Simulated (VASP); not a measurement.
A run of VASP 6.6.1:

INCAR

```
ALGO = Fast
EDIFF = 1E-7
ENCUT = 520
GGA = PS
ISIF = 2
ISMEAR = 0
LASPH = True
LCHARG = True
LELF = True
LREAL = False
LVHAR = True
LWAVE = False
NBANDS = 12
NELM = 80
PREC = Accurate
SIGMA = 0.15
```

File KPOINTS:

```
k-points
0
Gamma
  22 22 22
```

Contents of POSCAR:

```
Nb
1.0
    0.0000000000      2.1746085735      2.0006398876
    2.1746085735      0.0000000000      2.0006398876
    2.1746085735      2.1746085735      0.0000000000
Nb
1
Direct
    0.0000000000      0.0000000000      0.0000000000
```

Potentials or basis: VASP PAW PBE potentials, release 64 (Nb_sv).

The run is started by

```console
$ cat potpaw_PBE.64/Nb_sv/POTCAR > POTCAR
$ mpirun -np 1 vasp_std > vasp.out
```

Hardware: 1 thread of Intel(R) Xeon(R) Platinum 8488C (Sapphire Rapids), with other jobs on the host.

Question: How long does it take, and how much memory?

Answer: It took 3.1 min on 1 thread of Intel(R) Xeon(R) Platinum 8488C (Sapphire Rapids) (shared host), peak memory 0.29 GiB. Counts: scf iterations 25, k points 834.
